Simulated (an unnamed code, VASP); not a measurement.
**Be2Se in VASP and in the unnamed code**

Contents of INCAR:

```
ALGO = Normal ; EDIFF = 1E-6
EDIFFG = -0.01 ; ENCUT = 600
GGA = PE ; IBRION = 2
ISIF = 3 ; ISMEAR = 0
LASPH = T ; LCHARG = F
LREAL = F ; LWAVE = F
NELM = 60 ; NSW = 100
PREC = Accurate ; SIGMA = 0.01
```

The input KPOINTS:

```
k-points
0
Gamma
  12 12 12
```

File POSCAR:

```
Be2Se
1.0
    0.0000000000      2.7662803145      2.7662803145
    2.7662803145      0.0000000000      2.7662803145
    2.7662803145      2.7662803145      0.0000000000
Be Se
2 1
Direct
    0.2500000000      0.2500000000      0.2500000000
    0.5000000000      0.5000000000      0.5000000000
    0.0000000000      0.0000000000      0.0000000000
```

Input for the unnamed code:

```yaml
crystal:
  lattice:
    - [0.0, 2.7662803145, 2.7662803145]
    - [2.7662803145, 0.0, 2.7662803145]
    - [2.7662803145, 2.7662803145, 0.0]
  atoms:
    - { symbol: Be, position: [0.25, 0.25, 0.25] }
    - { symbol: Be, position: [0.5, 0.5, 0.5] }
    - { symbol: Se, position: [0.0, 0.0, 0.0] }
basis:
  ecutwfc: 420
kpoints:
  mp_grid: { grid: [12, 12, 12] }
hamiltonian:
  xc: pbe
scf:
  occupations: { method: gaussian, width: 0.01 }
output:
  forces: true
  stress: true
  eigenvalues: true
  write_density: true
  write_potential: true
  elf: true
  volumetric_format: npy
relax:
  adjacent_minimum: "off"
  f_tol: 0.01
  max_steps: 80
  cell: { stress_tol: 0.05 }
```

Change from the starting cell: species swapped into the Cu2Se type (F-43m, No. 216).

Alike in both runs: task relaxation of cell and atoms; functional PBE; k mesh 12 × 12 × 12; occupations gaussian, width 0.01 eV; no spin polarisation.

|  | VASP | unnamed code |
| --- | --- | --- |
| version | VASP 6.6.1 | unnamed code |
| potentials or method | VASP PAW PBE potentials, release 64 (Be, Se) | scalar-relativistic, plane waves, PAW |
| plane-wave cutoff (eV) | 600 | 420 |
| valence electrons in the cell | 10 | 20 |

|  | VASP | unnamed code | unnamed code less VASP |
| --- | --- | --- | --- |
| gap on the k mesh at the Fermi level, each at its own relaxed structure (eV) | none | none | - |
| relaxed volume (Å³/atom) | 14.33 | 14.31 | -0.014 |
| relaxed length of the cell vector where the two differ most in proportion (Å) | 3.932 | 3.931 | -0.0013 |

A gap of «none» marks a metal or a gap that the smearing closes. VASP's potentials hold 10 valence electrons a cell and the unnamed code's 20, so a difference there can come from the potentials and not from the codes.

How long it took:

|  | VASP | unnamed code |
| --- | --- | --- |
| wall time | not given | 14 s |
| run on | 1 core | 1 thread |
| processor | Intel Xeon 6975P-C (Granite Rapids) | AMD EPYC 7R43 (Zen 3) |
| launch command | `mpirun -np 1 vasp_std > vasp.out` | `dft run input.yaml --threads 1 --pin off --max-ram 2560MiB --backend cpu --events-out ev --progress --plain --runs-dir out` |

Each run was timed once on a host shared with other jobs, which can slow it. The unnamed code's time covers its whole relaxation, of 4 steps. The unnamed code was a development build. These times show the scale of the cost.
